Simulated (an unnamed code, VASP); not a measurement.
# SrTiO3: VASP beside the unnamed code

```
CELL_PARAMETERS angstrom
-2.74354 2.74354 3.90431
2.74354 -2.74354 3.90431
2.74354 2.74354 -3.90431
ATOMIC_POSITIONS crystal
Sr 0.75000 0.25000 0.50000
Sr 0.25000 0.75000 0.50000
Ti 0.00000 0.00000 0.00000
Ti 0.50000 0.50000 0.00000
O 0.25000 0.25000 0.00000
O 0.75000 0.75000 0.00000
O 0.72535 0.22535 0.95071
O 0.22535 0.27465 0.50000
O 0.27465 0.77465 0.04929
O 0.77465 0.72535 0.50000
```

Alike in both runs: functional PBEsol; k mesh 8 × 8 × 8; occupations gaussian, width 0.02 eV; no spin polarisation.

The unnamed code relaxed the structure, and its values are those at the end. VASP's run is a single point on that final structure, the one shown.

|  | VASP | unnamed code |
| --- | --- | --- |
| version | VASP 6.6.1 | unnamed code |
| potentials or method | VASP PAW PBE potentials, release 64 (Sr_sv, Ti_sv, O) | scalar-relativistic, plane waves, PAW |
| plane-wave cutoff (eV) | 520 | 420 |
| valence electrons in the cell | 80 | 80 |

|  | VASP | unnamed code | unnamed code less VASP |
| --- | --- | --- | --- |
| gap on the k mesh at the Fermi level (eV) | 1.94 | 1.97 | +0.030 |
| least direct gap on the mesh (eV) | 1.95 | 1.98 | +0.031 |
| pressure (GPa) | 0.7 | 0.0 | -0.71 |

VASP's potentials were made for PBE, not for PBEsol. The functional is the same, so the differences come from potentials, cutoffs and numerics.

Time and hardware:

|  | VASP | unnamed code |
| --- | --- | --- |
| wall time | not given | 186 s |
| run on | 1 core | 2 threads |
| processor | Intel Xeon Platinum 8488C (Sapphire Rapids) | Arm Neoverse V1 |
| launch command | `mpirun -np 1 vasp_std > vasp.out` | `dft run input.yaml --threads 2 --pin off --max-ram 5120MiB --backend cpu --events-out ev --progress --plain --runs-dir out` |

Each time is that of a single run on a host shared with other jobs, which can slow it. The unnamed code's time covers its whole relaxation, of 15 steps. The unnamed code was a development build. These times show the scale of the cost.
